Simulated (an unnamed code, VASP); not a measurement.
## One calculation of In17P15, two programs

```
CELL_PARAMETERS angstrom
-5.95979 5.95979 5.95979
5.95979 -5.95979 5.95979
5.95979 5.95979 -5.95979
ATOMIC_POSITIONS crystal
In 0.51573 0.50000 0.00000
In 0.50134 0.75134 0.75321
In 0.49679 0.99812 0.49812
In 0.75188 0.24866 0.00000
In 0.50134 0.25321 0.25134
In 0.75188 0.50000 0.74866
In 0.74812 0.74679 0.49812
In 0.99866 0.00188 0.00000
In 0.74812 0.99812 0.24679
In 0.98427 0.23427 0.73427
In 0.99866 0.50000 0.50188
In 0.25000 0.76573 0.00000
In 0.00321 0.75134 0.25134
In 0.25000 0.00188 0.74866
In 0.25000 0.24866 0.50188
In 0.25000 0.50000 0.26573
In 0.25000 0.50000 0.00000
P 0.25000 0.75238 0.74705
P 0.25000 0.00000 0.50000
P 0.50238 0.24705 0.00000
P 0.25000 0.24705 0.25238
P 0.50238 0.50000 0.74705
P 0.50295 0.75295 0.50533
P 0.75000 0.00000 0.00000
P 0.50295 0.00533 0.25295
P 0.74467 0.24762 0.74762
P 0.75000 0.50000 0.50000
P 0.99705 0.75238 0.00000
P 0.75533 0.75295 0.25295
P 0.99762 0.99467 0.74762
P 0.99762 0.24762 0.49467
P 0.99705 0.50000 0.25238
```

Alike in both runs: functional PBE; k mesh 2 × 2 × 2; occupations gaussian, width 0.02 eV; no spin polarisation.

The unnamed code relaxed the structure, and its values are those at the end. VASP's run is a single point on that final structure, the one shown.

|  | VASP | unnamed code |
| --- | --- | --- |
| version | VASP 6.6.1 | unnamed code |
| potentials or method | VASP PAW PBE potentials, release 64 (In_d, P) | scalar-relativistic, plane waves, PAW |
| plane-wave cutoff (eV) | 520 | 420 |
| valence electrons in the cell | 296 | 296 |

|  | VASP | unnamed code | unnamed code less VASP |
| --- | --- | --- | --- |
| gap on the k mesh at the Fermi level (eV) | none | none | - |
| rms of the force components (eV/Å) | 0.013 | 0.008 | -0.0050 |

A gap of «none» marks a metal or a gap that the smearing closes.

The k mesh is coarse, so the values compare programs but aren't converged.

Run times:

|  | unnamed code | VASP |
| --- | --- | --- |
| wall time | 39 s | not given |
| run on | 4 threads | 1 core |
| processor | Arm Neoverse V2 | Intel Xeon Platinum 8488C (Sapphire Rapids) |
| launch command | `dft run input.yaml --threads 4 --pin off --max-ram 8192MiB --backend cpu --events-out ev --progress --plain --runs-dir out` | `mpirun -np 1 vasp_std > vasp.out` |

Each time is that of a single run on a host shared with other jobs, which can slow it. The unnamed code's time covers its whole relaxation, of 4 steps. The unnamed code was a development build.
